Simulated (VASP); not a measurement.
A run of VASP 6.6.1:

File INCAR:

```
PREC = Accurate ; ENCUT = 520
EDIFF = 1E-6 ; ISMEAR = 0
SIGMA = 0.02 ; LREAL = F
LASPH = T ; NELM = 100
ALGO = Normal ; ISIF = 2
LWAVE = F ; LCHARG = F
LDIPOL = T ; IDIPOL = 3
DIPOL = 0.5 0.5 0.500 ; GGA = PE
IVDW = 12 ; NBANDS = 44
```

KPOINTS

```
regular mesh
0
Gamma
  4 4 1
```

File POSCAR:

```
SiS2
1.0
    5.8253798373      0.0000000000      0.0000000000
    0.0000000000      7.7078209505      0.0000000000
    0.0000000000      0.0000000000     32.1450064734
S Si
8 4
Direct
    0.1898901735      0.6366484621      0.4522087009
    0.6898901735      0.8633515379      0.4522087009
    0.2095235167      0.1097860035      0.4572143060
    0.7095235167      0.3902139965      0.4572143060
    0.8071271403      0.6097860035      0.5427856940
    0.3071271403      0.8902139965      0.5427856940
    0.8267604834      0.1366484621      0.5477912991
    0.3267604834      0.3633515379      0.5477912991
    0.3476982322      0.8647699173      0.4767830000
    0.8476982322      0.6352300827      0.4767830000
    0.6689524247      0.3647699173      0.5232170000
    0.1689524247      0.1352300827      0.5232170000
```

Potentials or basis: VASP PAW PBE potentials, release 64 (S, Si).

Run with:

```console
$ cat potpaw_PBE.64/S/POTCAR potpaw_PBE.64/Si/POTCAR > POTCAR
$ mpirun -np 1 vasp_std > vasp.out
```

Hardware: 1 thread of AMD EPYC 7R43 64-Core Processor (Zen 3) (shared host).

How long does it take, and how much memory?

Run time: 25 min on 1 thread of AMD EPYC 7R43 64-Core Processor (Zen 3) (shared host), peak memory 1.3 GiB. Counts: scf iterations 24, k points 9.
